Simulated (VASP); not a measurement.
# NaMg2Sb2 in VASP: single point with LDA

Aim: the single point of NaMg2Sb2 with LDA.

All numbers are computed with VASP 6.6.1; they aren't measurements. Logs are shortened: lines on timing, memory, paths and dates and some standing lists are left out, and cuts for length are marked.

### 1 The cell of the first run

The typed cell holds 5 atoms: a = 4.575 Å, b = 4.575 Å, c = 7.526 Å, α = 90.00°, β = 90.00°, γ = 120.00°.

### 2 Single point, LDA

The input, INCAR:

```
  ALGO = Normal
  EDIFF = 1E-6
  ENCUT = 600
  GGA_COMPAT = False
  ISIF = 2
  ISMEAR = 1
  LASPH = True
  LCHARG = False
  LREAL = False
  LWAVE = False
  NBANDS = 18
  NELM = 120
  PREC = Accurate
  SIGMA = 0.2328
```

The input, KPOINTS:

```
k-points
0
Gamma
  7 7 4
```

The input, POSCAR:

```
NaMg2Sb2
1.0
    4.5749280000      0.0000000000      0.0000000000
   -2.2874640000      3.9620050000      0.0000000000
    0.0000000000      0.0000000000      7.5264630000
Mg Sb Na
2 2 1
Direct
    0.3333000000      0.6667000000      0.6308000000
    0.6667000000      0.3333000000      0.3692000000
    0.6667000000      0.3333000000      0.7471000000
    0.3333000000      0.6667000000      0.2529000000
    0.0000000000      0.0000000000      0.0000000000
```

Potentials or basis: VASP PAW LDA potentials, release 64 (Mg, Sb, Na_pv).

Started as:

```sh
$ cat potpaw_LDA.64/Mg/POTCAR potpaw_LDA.64/Sb/POTCAR potpaw_LDA.64/Na_pv/POTCAR > POTCAR
$ mpirun -np 1 vasp_std > vasp.out
```

OUTCAR:

```text
EDIFF = 1E-6
   ENCUT = 600
   ISIF = 2
   ISMEAR = 1
   LASPH = True
   LREAL = False
   NELM = 120
   PREC = Accurate

 ion  position               nearest neighbor table
   1  0.333  0.667  0.631-   3 2.78   3 2.78   3 2.78   4 2.84   2 3.29   2 3.29   2 3.29
   2  0.667  0.333  0.369-   4 2.78   4 2.78   4 2.78   3 2.84   1 3.29   1 3.29   1 3.29
   3  0.667  0.333  0.747-   1 2.78   1 2.78   1 2.78   2 2.84   5 3.26   5 3.26   5 3.26
   4  0.333  0.667  0.253-   2 2.78   2 2.78   2 2.78   1 2.84   5 3.26   5 3.26   5 3.26
   5  0.000  0.000  0.000-   3 3.26   4 3.26   3 3.26   4 3.26   3 3.26   4 3.26

  LATTYP: Found a hexagonal cell.
 ALAT       =     4.5749280000
 C/A-ratio  =     1.6451544155

  Lattice vectors:

 A1 = (   4.5749280000,   0.0000000000,   0.0000000000)
 A2 = (  -2.2874640000,   3.9620050000,   0.0000000000)
 A3 = (   0.0000000000,   0.0000000000,   7.5264630000)

Analysis of symmetry for initial positions (statically):
=====================================================================
 Subroutine PRICEL returns:
 Original cell was already a primitive cell.

 Routine SETGRP: Setting up the symmetry group for a
 hexagonal supercell.

 Subroutine GETGRP returns: Found  4 space group operations
 (whereof  4 operations were pure point group operations)
 out of a pool of 24 trial point group operations.

The static configuration has the point symmetry C_2h.

Analysis of symmetry for dynamics (positions and initial velocities):
=====================================================================
 Subroutine PRICEL returns:
 Original cell was already a primitive cell.

 Routine SETGRP: Setting up the symmetry group for a
 hexagonal supercell.

 Subroutine GETGRP returns: Found  4 space group operations
 (whereof  4 operations were pure point group operations)
 out of a pool of 24 trial point group operations.

The dynamic configuration has the point symmetry C_2h.

 Subroutine INISYM returns: Found  4 space group operations
 (whereof  4 operations are pure point group operations),
 and found     1 'primitive' translations

----------------------------------------------------------------------------------------

                                     Primitive cell

  volume of cell :     136.4238

  direct lattice vectors                    reciprocal lattice vectors
     4.574928000  0.000000000  0.000000000     0.218582675  0.126198730  0.000000000
    -2.287464000  3.962005000  0.000000000     0.000000000  0.252397460  0.000000000
     0.000000000  0.000000000  7.526463000     0.000000000  0.000000000  0.132864534

  length of vectors
     4.574928000  4.574928980  7.526463000     0.252397514  0.252397460  0.132864534

  position of ions in fractional coordinates (direct lattice)
     0.333300000  0.666700000  0.630800000
     0.666700000  0.333300000  0.369200000
     0.666700000  0.333300000  0.747100000
     0.333300000  0.666700000  0.252900000
     0.000000000  0.000000000  0.000000000

  ion indices of the primitive-cell ions
   primitive index   ion index
                 1           1
                 2           2
                 3           3
                 4           4
                 5           5

----------------------------------------------------------------------------------------

 KPOINTS: k-points

Automatic generation of k-mesh.
 Grid dimensions read from file:
 generate k-points for:    7    7    4

 Generating k-lattice:

  Cartesian coordinates                     Fractional coordinates (reciprocal lattice)
     0.031226096  0.018028390  0.000000000     0.142857143 -0.000000000  0.000000000
     0.000000000  0.036056780  0.000000000     0.000000000  0.142857143  0.000000000
     0.000000000  0.000000000  0.033216134     0.000000000  0.000000000  0.250000000

  Length of vectors
     0.036056788  0.036056780  0.033216134

  Shift w.r.t. Gamma in fractional coordinates (k-lattice)
     0.000000000  0.000000000  0.000000000

 Subroutine IBZKPT returns following result:
 ===========================================

 Found     60 irreducible k-points:

 Following reciprocal coordinates:
            Coordinates               Weight
  0.000000  0.000000  0.000000      1.000000
  0.142857  0.000000  0.000000      4.000000
 -0.142857  0.142857  0.000000      2.000000
  0.285714  0.000000  0.000000      4.000000
 -0.285714  0.285714  0.000000      2.000000
  0.428571  0.000000  0.000000      4.000000
[... 16 lines left out ...]
  0.000000  0.285714  0.250000      4.000000
 -0.285714  0.285714  0.250000      2.000000
 [... further k-points ...]
   k-points           NKPTS =     60   k-points in BZ     NKDIM =     60   number of bands    NBANDS=     18
   number of dos      NEDOS =    301   number of ions     NIONS =      5
   total plane-waves  NPLWV =  96000
   dimension x,y,z NGX =    40 NGY =   40 NGZ =   60
   dimension x,y,z NGXF=    80 NGYF=   80 NGZF=  120
   ions per type =               2   2   1
   NGX,Y,Z   is equivalent  to a cutoff of  14.54, 14.54, 13.25 a.u.
   NGXF,Y,Z  is equivalent  to a cutoff of  29.07, 29.07, 26.51 a.u.
 SYSTEM =  unknown system
   PREC   = accura    normal or accurate (medium, high low for compatibility)
   ISTART =      0    job   : 0-new  1-cont  2-samecut
   ICHARG =      2    charge: 1-file 2-atom 10-const
   ISPIN  =      1    spin polarized calculation?
   LNONCOLLINEAR =      F non collinear calculations
   LSORBIT =      F    spin-orbit coupling
   LASPH  =      T    aspherical Exc in radial PAW
   ENCUT  =  600.0 eV  44.10 Ry    6.64 a.u.   9.14  9.14 15.03*2*pi/ulx,y,z
   NELM   =    120;   NELMIN=  2; NELMDL= -5     # of ELM steps
   EDIFF  = 0.1E-05   stopping-criterion for ELM
   LREAL  =      F    real-space projection
   EDIFFG = 0.1E-04   stopping-criterion for IOM
   NSW    =      0    number of steps for IOM
   IBRION =     -1    ionic relax: 0-MD 1-quasi-New 2-CG
   NFREE  =      0    steps in history (QN), initial steepest desc. (CG)
   ISIF   =      2    stress and relaxation
   ISYM   =      2    0-nonsym 1-usesym 2-fastsym
   POTIM  = 0.5000    time-step for ionic-motion
   TEBEG  =    0.0;   TEEND  =   0.0 temperature during run
   PSTRESS=    0.0 pullay stress
   NELECT =      21.0000    total number of electrons
   NUPDOWN=      -1.0000    fix difference up-down
   EMIN   =  10.00;   EMAX   =-10.00  energy-range for DOS
   EFERMI =   0.00;   METHOD = LEGACY
   ISMEAR =     1;   SIGMA  =   0.23  broadening in eV -4-tet -1-fermi 0-gaus
   EFERMI_NEDOS =   21; number of points for ismear=-14 and -15
   IALGO  =     38    algorithm
   IMIX   =      4    mixing-type and parameters
     AMIX     =   0.40;   BMIX     =  1.00
     AMIX_MAG =   1.60;   BMIX_MAG =  1.00
  volume/ion in A,a.u.               =      27.28       184.13
  Fermi-wavevector in a.u.,A,eV,Ry     =   0.877374  1.657996 10.473551  0.769784
  Thomas-Fermi vector in A             =   1.997313
   LORBIT       =      0    0 simple, 1 ext, 2 COOP (PROOUT), +10 PAW based schemes
   GGA     = CA    functional components
   LHFCALC =     F    Hartree Fock is set to
   AEXX    =    0.0000 exact exchange contribution
   IVDW    =     0    specifies the selected vdW correction
   LEPSILON=     F    determine dielectric tensor
   LRPA    =     F    only Hartree local field effects (RPA)
 non-spin polarized calculation
 Methfessel and Paxton  Order N= 1 SIGMA  =   0.23
  energy-cutoff  :      600.00
  volume of cell :      136.42
 maximum number of plane-waves:      4570
 NGX is ok and might be reduce to    40

 number of electron      20.9999995 magnetization

 Free energy of the ion-electron system (eV)
  ---------------------------------------------------
  ext. energy  EPLUGINS =         0.00000000
  ---------------------------------------------------
  free energy    TOTEN  =       -16.43820875 eV

  energy without entropy =      -16.43587420  energy(sigma->0) =      -16.43743057

 E-fermi :   2.8772     XC(G=0):  -8.7316

 val. band max:        2.8656124872   @ k =   0.1429   0.1429   0.0000
 cond. band min:       2.8843203824   @ k =   0.2857   0.0000   0.2500
 fundamental gap:      0.0187078952
 Fermi energy:         2.8772337563

 k-point     1 :       0.0000    0.0000    0.0000
  band No.  band energies     occupation
      1     -20.5899      2.00000
      2     -20.5833      2.00000
      3     -20.5833      2.00000
      4      -6.4543      2.00000
      5      -5.4764      2.00000
      6      -0.5632      2.00000
[... 10 lines left out ...]
     17       8.0906      0.00000
     18       8.0917      0.00000

 k-point     2 :       0.1429    0.0000    0.0000
  band No.  band energies     occupation
      1     -20.5897      2.00000
      2     -20.5841      2.00000
      3     -20.5835      2.00000
      4      -6.3284      2.00000
      5      -5.4017      2.00000
      6      -0.4036      2.00000
[... 10 lines left out ...]
     17       8.1233      0.00000
     18       8.1762      0.00000

 k-point     3 :      -0.1429    0.1429    0.0000
  band No.  band energies     occupation
      1     -20.5897      2.00000
      2     -20.5841      2.00000
      3     -20.5835      2.00000
      4      -6.3284      2.00000
      5      -5.4017      2.00000
      6      -0.4036      2.00000
[... 10 lines left out ...]
     17       8.1230      0.00000
     18       8.1762      0.00000

 k-point     4 :       0.2857    0.0000    0.0000
  band No.  band energies     occupation
      1     -20.5893      2.00000
      2     -20.5857      2.00000
      3     -20.5839      2.00000
      4      -5.9900      2.00000
      5      -5.2396      2.00000
      6       0.0224      2.00000
[... 10 lines left out ...]
     17       8.6629      0.00000
     18       9.1332      0.00000

 k-point     5 :      -0.2857    0.2857    0.0000
  band No.  band energies     occupation
      1     -20.5893      2.00000
      2     -20.5857      2.00000
      3     -20.5839      2.00000
      4      -5.9901      2.00000
      5      -5.2396      2.00000
      6       0.0223      2.00000
[... 10 lines left out ...]
     17       8.6634      0.00000
     18       9.1347      0.00000

 k-point     6 :       0.4286    0.0000    0.0000
  band No.  band energies     occupation
      1     -20.5890      2.00000
      2     -20.5871      2.00000
      3     -20.5842      2.00000
      4      -5.6000      2.00000
      5      -5.1652      2.00000
      6      -0.4083      2.00000
[... 10 lines left out ...]
     17       9.1515      0.00000
     18       9.9092      0.00000

 k-point     7 :      -0.4286    0.4286    0.0000
  band No.  band energies     occupation
      1     -20.5890      2.00000
      2     -20.5871      2.00000
      3     -20.5842      2.00000
      4      -5.6003      2.00000
      5      -5.1650      2.00000
      6      -0.4082      2.00000
[... 10 lines left out ...]
     17       9.1526      0.00000
     18       9.9101      0.00000

 k-point     8 :       0.1429    0.1429    0.0000
  band No.  band energies     occupation
      1     -20.5894      2.00000
      2     -20.5852      2.00000
      3     -20.5839      2.00000
      4      -6.0949      2.00000
      5      -5.2819      2.00000
      6      -0.1051      2.00000
[... 10 lines left out ...]
     17       8.3032      0.00000
     18       8.5511      0.00000
[... 229 lines left out ...]
     17       7.8489      0.00000
     18       8.3614      0.00000

 k-point    20 :      -0.1429    0.1429    0.2500
  band No.  band energies     occupation
      1     -20.5897      2.00000
      2     -20.5841      2.00000
      3     -20.5835      2.00000
      4      -6.2459      2.00000
      5      -5.5382      2.00000
      6      -0.0450      2.00000
[... 10 lines left out ...]
     17       8.0678      0.00000
     18       8.2479      0.00000

 k-point    21 :       0.1429   -0.1429    0.2500
  band No.  band energies     occupation
      1     -20.5897      2.00000
      2     -20.5841      2.00000
      3     -20.5835      2.00000
      4      -6.2465      2.00000
      5      -5.5372      2.00000
      6      -0.0473      2.00000
[... 10 lines left out ...]
     17       7.8493      0.00000
     18       8.3620      0.00000

 k-point    22 :       0.2857    0.0000    0.2500
  band No.  band energies     occupation
      1     -20.5893      2.00000
      2     -20.5857      2.00000
      3     -20.5839      2.00000
      4      -5.9185      2.00000
      5      -5.3432      2.00000
      6       0.0035      2.00000
[... 10 lines left out ...]
     17       8.8467      0.00000
     18       9.1309      0.00000

 k-point    23 :       0.0000    0.2857    0.2500
  band No.  band energies     occupation
      1     -20.5893      2.00000
      2     -20.5857      2.00000
      3     -20.5839      2.00000
      4      -5.9226      2.00000
      5      -5.3369      2.00000
      6       0.0183      2.00000
[... 10 lines left out ...]
     17       8.9018      0.00000
     18       9.3040      0.00000

 k-point    24 :      -0.2857    0.2857    0.2500
  band No.  band energies     occupation
      1     -20.5893      2.00000
      2     -20.5857      2.00000
      3     -20.5839      2.00000
      4      -5.9186      2.00000
      5      -5.3432      2.00000
      6       0.0039      2.00000
[... 10 lines left out ...]
     17       8.8463      0.00000
     18       9.1307      0.00000

 [... further k-points ...]
[... 5 lines left out ...]
  --------------------------------------------------------------------------------------
  -------------------------------------------------------------------------------------
  Total        0.6197189      0.6257811     -0.0002286      0.0052497      0.0015755     -0.0027289
  in kB        7.2780513      7.3492469     -0.0026842      0.0616536      0.0185032     -0.0320486
  external PRESSURE =       4.8748713 kB  Pullay stress =       0.0000000 kB

 VOLUME and BASIS-vectors are now :
 -----------------------------------------------------------------------------
  energy-cutoff  :      600.00
  volume of cell :      136.42
      direct lattice vectors                 reciprocal lattice vectors
     4.574928000  0.000000000  0.000000000     0.218582675  0.126198730  0.000000000
    -2.287464000  3.962005000  0.000000000     0.000000000  0.252397460  0.000000000
     0.000000000  0.000000000  7.526463000     0.000000000  0.000000000  0.132864534

 POSITION                                       TOTAL-FORCE (eV/Angst)
 -----------------------------------------------------------------------------------
     -0.00023      2.64147      4.74769         0.001984     -0.001145      0.070557
      2.28769      1.32054      2.77877        -0.001984      0.001145     -0.070557
      2.28769      1.32054      5.62302        -0.002012      0.001162      0.304035
     -0.00023      2.64147      1.90344         0.002012     -0.001162     -0.304035
      0.00000      0.00000      0.00000        -0.000000      0.000000      0.000000
 -----------------------------------------------------------------------------------
    total drift:                                0.000000      0.000000      0.000000

  FREE ENERGIE OF THE ION-ELECTRON SYSTEM (eV)
  ---------------------------------------------------
  free  energy   TOTEN  =       -16.4382087530 eV

  energy  without entropy=      -16.4358741967  energy(sigma->0) =      -16.43743057
```

Run time: 1.7 min. Hardware: 1 thread of Intel Xeon 8481C, shared host; peak memory 0.37 GiB.

What came out:

- Free energy: -16.4382 eV
- Pressure: 0.5 GPa
- Largest force: 0.304 eV/Å
- Band gap on the k mesh: zero (an odd number of electrons rules out a gap without spin polarisation)

Forces in eV/Å, atoms in the order of the input:
```
Mg   0.002 -0.001  0.071
Mg  -0.002  0.001 -0.071
Sb  -0.002  0.001  0.304
Sb   0.002 -0.001 -0.304
Na   0.000  0.000  0.000
```

Caveat: spin-orbit coupling is left out, which moves the levels of the heavy elements.
